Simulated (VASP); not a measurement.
# W3O: single point with LDA

W3O, a slab with vacuum:

```
CELL_PARAMETERS angstrom
2.80931 0.00000 0.00000
0.00000 2.80931 0.00000
0.00000 0.00000 20.85726
ATOMIC_POSITIONS crystal
W 0.50000 0.50000 0.19178
W 0.00000 0.00000 0.28424
W 0.50000 0.50000 0.37672
O 0.50000 0.50000 0.49322
```

- Program: VASP 6.6.1
- Task: single point
- Functional: LDA
- Potentials or basis: VASP PAW LDA potentials, release 64 (W_sv, O)
- Cutoff: 520 eV
- k mesh: 9 × 9 × 1
- Occupations: gaussian, width 0.1 eV
- Spin: collinear spin, ferromagnetic start
- Starting moments: [0.0, 0.0, 0.0, 2.0] μB
- Dipole correction: yes
- Further INCAR settings: ALGO = Normal; EDIFF = 1e-06; NBANDS = 36; NELMDL = -8

```
Largest force                                         : 4.730 eV/Å
Net moment                                            : 0.35 μB per cell
Site moments                                          : W -0.11, -0.13, -0.35; O +0.93 μB
Valence electrons inside the program's atomic spheres : W 12.02, 12.23, 11.94; O 4.58
```

Forces in eV/Å, atoms in the order of the input:
```
W    0.000  0.000  0.095
W    0.000  0.000 -0.284
W    0.000  0.000  4.730
O    0.000  0.000 -4.540
```

Levels at points of the mesh, in eV from the Fermi level:
Spin up:
```tsv
k point	band 21	band 22	band 23	band 24	band 25	band 26	band 27	band 28
(0.00, 0.00, 0.00)	-0.92	-0.92	-0.71	0.01	0.01	1.75	2.01	2.01
```
Spin down:
```
           k point  band 20  band 21  band 22  band 23  band 24  band 25  band 26  band 27  band 28  band 29
(0.00, 0.00, 0.00)    -1.29    -0.75    -0.21    -0.21     1.08     1.08     1.76     1.96     1.96     1.99
```

It took 7.7 min on 1 thread of Oxide Virtual Turin-like Processor, on a shared host, peak memory 0.3 GiB.

Caveat: spin-orbit coupling is left out, which moves the levels of the heavy elements.
